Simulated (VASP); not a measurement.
Wanted: the native input for a VASP 6.6.1 run.

| Quantity | Value |
| --- | --- |
| Task | single point |
| Functional | PBE |
| Potentials or basis | VASP PAW PBE potentials, release 64 (Ti_sv, B) |
| Cutoff | 500 eV |
| k mesh | 18 × 18 × 14 |
| Occupations | gaussian, width 0.1 eV |
| Spin | no spin polarisation |
| Dipole correction | no |
| Further INCAR settings | ALGO = Normal; EDIFF = 1e-06; NBANDS = 16 |

The structure of TiB2 lies in POSCAR:

```
TiB2
1.0
    3.0317442619      0.0000000000      0.0000000000
   -1.5158721310      2.6255675486      0.0000000000
    0.0000000000      0.0000000000      3.2243592770
Ti B
1 2
Direct
    0.0000000000      0.0000000000      0.0000000000
    0.3333333333      0.6666666667      0.5000000000
    0.6666666667      0.3333333333      0.5000000000
```

The input as run:

INCAR

```
SYSTEM = TiB2
PREC     = Accurate       ! precision mode
ENCUT    = 500            ! plane-wave cutoff, eV
EDIFF    = 1E-6           ! SCF threshold, eV
ISMEAR   = 0              ! smearing method
SIGMA    = 0.1            ! smearing width, eV
LREAL    = .FALSE.        ! projectors in reciprocal space
LASPH    = .TRUE.         ! aspherical terms in the spheres
NELM     = 120            ! most SCF steps
ALGO     = Normal         ! electronic algorithm
ISIF     = 2              ! what is computed and relaxed
LWAVE    = .FALSE.        ! write WAVECAR
LCHARG   = .FALSE.        ! write CHGCAR
GGA      = PE             ! functional
NBANDS   = 16             ! bands
GGA_COMPAT= .FALSE.
```

KPOINTS

```
regular mesh
0
G
  18 18 14
  0 0 0
```

Potentials or basis: VASP PAW PBE potentials, release 64 (Ti_sv, B).

Command:

```console
$ cat potpaw_PBE.64/Ti_sv/POTCAR potpaw_PBE.64/B/POTCAR > POTCAR
$ mpirun -np 1 vasp_std > vasp.out
```

Results of the run:

```
Pressure               : 0.2 GPa
Band gap on the k mesh : zero (bands 9 and 10 overlap by 0.60 eV)
```

Wall time 70 s on 1 thread of Intel Xeon 8481C (shared host), peak memory 0.23 GiB.
